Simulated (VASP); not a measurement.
# LaNbO (P4/nmm) in VASP: a series of runs, part 2 of 2

VASP 6.6.1. Earlier steps stand in the parts before.

## 3. Single point, PBE

This run uses another cell than the first one, of 18.25 Å³/atom.

Contents of INCAR:

```
SYSTEM = LaNbO
  ALGO = Normal
  EDIFF = 1E-6
  ENCUT = 520
  GGA = PE
  ISIF = 2
  ISMEAR = 0
  LASPH = .True.
  LCHARG = .False.
  LREAL = .False.
  LWAVE = .False.
  NBANDS = 39
  NELM = 100
  PREC = Accurate
  SIGMA = 0.1
```

Contents of KPOINTS:

```
k-points
0
Gamma
  8 8 4
  0 0 0
```

Contents of POSCAR:

```
LaNbO
1.0
    3.6047233297      0.0000000000      0.0000000000
    0.0000000000      3.6047233297      0.0000000000
    0.0000000000      0.0000000000      8.4253155988
La Nb O
2 2 2
Direct
    0.5000000000      0.0000000000      0.8362831889
    0.0000000000      0.5000000000      0.1637168111
    0.0000000000      0.5000000000      0.5673950101
    0.5000000000      0.0000000000      0.4326049899
    0.0000000000      0.5000000000      0.8384693334
    0.5000000000      0.0000000000      0.1615306666
```

Potentials or basis: VASP PAW PBE potentials, release 64 (La, Nb_sv, O).

Launch:

```bash
$ cat potpaw_PBE.64/La/POTCAR potpaw_PBE.64/Nb_sv/POTCAR potpaw_PBE.64/O/POTCAR > POTCAR
$ mpirun -np 1 vasp_std > vasp.out
```

OUTCAR:

```text
SYSTEM = LaNbO
   EDIFF = 1E-6
   ENCUT = 520
   GGA = PE
   ISIF = 2
   ISMEAR = 0
   LASPH = .True.
   LREAL = .False.
   NELM = 100
   PREC = Accurate

 ion  position               nearest neighbor table
   1  0.500  0.000  0.836-   5 2.55   5 2.55   5 2.55   5 2.55   6 2.74
   2  0.000  0.500  0.164-   6 2.55   6 2.55   6 2.55   6 2.55   5 2.74
   3  0.000  0.500  0.567-   5 2.28   4 2.79   4 2.79   4 2.79   4 2.79
   4  0.500  0.000  0.433-   6 2.28   3 2.79   3 2.79   3 2.79   3 2.79
   5  0.000  0.500  0.838-   3 2.28   1 2.55   1 2.55   1 2.55   1 2.55   2 2.74
   6  0.500  0.000  0.162-   4 2.28   2 2.55   2 2.55   2 2.55   2 2.55   1 2.74

  LATTYP: Found a simple tetragonal cell.
 ALAT       =     3.6047233297
 C/A-ratio  =     2.3372988238

  Lattice vectors:

 A1 = (   3.6047233297,   0.0000000000,   0.0000000000)
 A2 = (   0.0000000000,   3.6047233297,   0.0000000000)
 A3 = (   0.0000000000,   0.0000000000,   8.4253155988)

Analysis of symmetry for initial positions (statically):
=====================================================================
 Subroutine PRICEL returns:
 Original cell was already a primitive cell.

 Routine SETGRP: Setting up the symmetry group for a
 simple tetragonal supercell.

 Subroutine GETGRP returns: Found 16 space group operations
 (whereof  8 operations were pure point group operations)
 out of a pool of 16 trial point group operations.

The static configuration has the point symmetry D_2d.
 The point group associated with its full space group is D_4h.

Analysis of symmetry for dynamics (positions and initial velocities):
=====================================================================
 Subroutine PRICEL returns:
 Original cell was already a primitive cell.

 Routine SETGRP: Setting up the symmetry group for a
 simple tetragonal supercell.

[... 128 lines left out ...]
   ISMEAR =     0;   SIGMA  =   0.10  broadening in eV -4-tet -1-fermi 0-gaus
   EFERMI_NEDOS =   21; number of points for ismear=-14 and -15
   IALGO  =     38    algorithm
   IMIX   =      4    mixing-type and parameters
     AMIX     =   0.40;   BMIX     =  1.00
     AMIX_MAG =   1.60;   BMIX_MAG =  1.00
  volume/ion in A,a.u.               =      18.25       123.13
  Fermi-wavevector in a.u.,A,eV,Ry     =   1.339724  2.531711 24.420546  1.794860
  Thomas-Fermi vector in A             =   2.468093
   LORBIT       =      0    0 simple, 1 ext, 2 COOP (PROOUT), +10 PAW based schemes
   GGA     = PE    functional components
   LHFCALC =     F    Hartree Fock is set to
   AEXX    =    0.0000 exact exchange contribution
   IVDW    =     0    specifies the selected vdW correction
   LEPSILON=     F    determine dielectric tensor
   LRPA    =     F    only Hartree local field effects (RPA)
 non-spin polarized calculation
 Gauss-broadening in eV      SIGMA  =   0.10
  energy-cutoff  :      520.00
  volume of cell :      109.48
 maximum number of plane-waves:      2980
 NGX is ok and might be reduce to    28
   NGX = 13   NGY = 13   NGZ = 31

 number of electron      60.0000010 magnetization

 Free energy of the ion-electron system (eV)
  ---------------------------------------------------
  ext. energy  EPLUGINS =         0.00000000
  ---------------------------------------------------
  free energy    TOTEN  =       -50.56764024 eV

  energy without entropy =      -50.55143403  energy(sigma->0) =      -50.55953713

 E-fermi :  10.1540     XC(G=0): -11.3167

 val. band max:       10.1288734696   @ k =   0.1250   0.0000   0.5000
 cond. band min:      10.1622748307   @ k =   0.2500   0.0000   0.5000
 fundamental gap:      0.0334013611
 Fermi energy:        10.1540306491

 k-point     1 :       0.0000    0.0000    0.0000
  band No.  band energies     occupation
      1     -44.5665      2.00000
      2     -44.3011      2.00000
      3     -22.5496      2.00000
      4     -22.3989      2.00000
      5     -20.7593      2.00000
      6     -20.7593      2.00000
[... 997 lines left out ...]
     38      12.4652      0.00000
     39      12.6168      0.00000

 [... further k-points ...]
[... 5 lines left out ...]
  --------------------------------------------------------------------------------------
  -------------------------------------------------------------------------------------
  Total       -0.1754842     -0.1754842     -0.1572516      0.0000000     -0.0000000      0.0000000
  in kB       -2.5681392     -2.5681392     -2.3013126      0.0000000     -0.0000000      0.0000000
  external PRESSURE =      -2.4791970 kB  Pullay stress =       0.0000000 kB

 VOLUME and BASIS-vectors are now :
 -----------------------------------------------------------------------------
  energy-cutoff  :      520.00
  volume of cell :      109.48
      direct lattice vectors                 reciprocal lattice vectors
     3.604723330  0.000000000  0.000000000     0.277413801  0.000000000  0.000000000
     0.000000000  3.604723330  0.000000000     0.000000000  0.277413801  0.000000000
     0.000000000  0.000000000  8.425315599     0.000000000  0.000000000  0.118689916

 POSITION                                       TOTAL-FORCE (eV/Angst)
 -----------------------------------------------------------------------------------
      1.80236      0.00000      7.04595        -0.000000     -0.000000     -0.009353
      0.00000      1.80236      1.37937        -0.000000      0.000000      0.009353
      0.00000      1.80236      4.78048         0.000000      0.000000     -0.007946
      1.80236      0.00000      3.64483        -0.000000      0.000000      0.007946
      0.00000      1.80236      7.06437        -0.000000      0.000000      0.008884
      1.80236      0.00000      1.36095         0.000000      0.000000     -0.008884
 -----------------------------------------------------------------------------------
    total drift:                                0.000000      0.000000     -0.000000

  FREE ENERGIE OF THE ION-ELECTRON SYSTEM (eV)
  ---------------------------------------------------
  free  energy   TOTEN  =       -50.5676402406 eV

  energy  without entropy=      -50.5514340290  energy(sigma->0) =      -50.55953713
```

OSZICAR:

```text
N       E                     dE             d eps       ncg     rms          rms(c)
DAV:   1     0.870474707416E+03    0.87047E+03   -0.25072E+04  3692   0.234E+03
DAV:   2     0.139643052377E+03   -0.73083E+03   -0.68740E+03  4462   0.520E+02
DAV:   3    -0.271152012265E+02   -0.16676E+03   -0.16208E+03  5950   0.277E+02
DAV:   4    -0.515715172472E+02   -0.24456E+02   -0.23648E+02  6064   0.884E+01
DAV:   5    -0.548218402694E+02   -0.32503E+01   -0.31556E+01  6916   0.277E+01    0.150E+01
DAV:   6    -0.516491984542E+02    0.31726E+01   -0.66981E+01  5956   0.334E+01    0.774E+00
DAV:   7    -0.505411337295E+02    0.11081E+01   -0.10650E+01  6501   0.231E+01    0.443E+00
DAV:   8    -0.505877269373E+02   -0.46593E-01   -0.27368E+00  6172   0.853E+00    0.215E+00
DAV:   9    -0.505683665921E+02    0.19360E-01   -0.57874E-01  6028   0.495E+00    0.113E+00
DAV:  10    -0.505703699405E+02   -0.20033E-02   -0.78686E-02  6596   0.209E+00    0.512E-01
DAV:  11    -0.505681569937E+02    0.22129E-02   -0.53227E-02  5940   0.117E+00    0.178E-01
DAV:  12    -0.505676907135E+02    0.46628E-03   -0.11750E-02  6100   0.729E-01    0.610E-02
DAV:  13    -0.505676619481E+02    0.28765E-04   -0.14144E-03  6524   0.259E-01    0.399E-02
DAV:  14    -0.505676363679E+02    0.25580E-04   -0.24876E-04  6140   0.106E-01    0.127E-02
DAV:  15    -0.505676407249E+02   -0.43570E-05   -0.57454E-05  6540   0.464E-02    0.790E-03
DAV:  16    -0.505676402406E+02    0.48426E-06   -0.73861E-06  5148   0.187E-02
   1 F= -.50567640E+02 E0= -.50559537E+02  d E =-.162062E-01
```

stdout:

```text
POSCAR found type information on POSCAR LaNbO
 POSCAR found :  3 types and       6 ions
 scaLAPACK will be used
 LDA part: xc-table for (Slater+PW92), standard interpolation
 POSCAR, INCAR and KPOINTS ok, starting setup
 FFT: planning ... GRIDC
 FFT: planning ... GRID_SOFT
 FFT: planning ... GRID
 WAVECAR not read
 entering main loop
```

Run time: 2.2 min. Hardware: 1 thread of Intel Xeon 6975P-C (Granite Rapids), shared host; peak memory 0.34 GiB.

What came out:

```
Free energy            : -50.5676 eV
Pressure               : -0.2 GPa
Largest force          : 0.009 eV/Å
Band gap on the k mesh : zero (bands 30 and 31 overlap by 0.73 eV)
```

Forces in eV/Å, atoms in the order of the input:
```
La   0.000  0.000 -0.009
La   0.000  0.000  0.009
Nb   0.000  0.000 -0.008
Nb   0.000  0.000  0.008
O    0.000  0.000  0.009
O    0.000  0.000 -0.009
```

Caveat: spin-orbit coupling is left out, which moves the levels of the heavy elements.
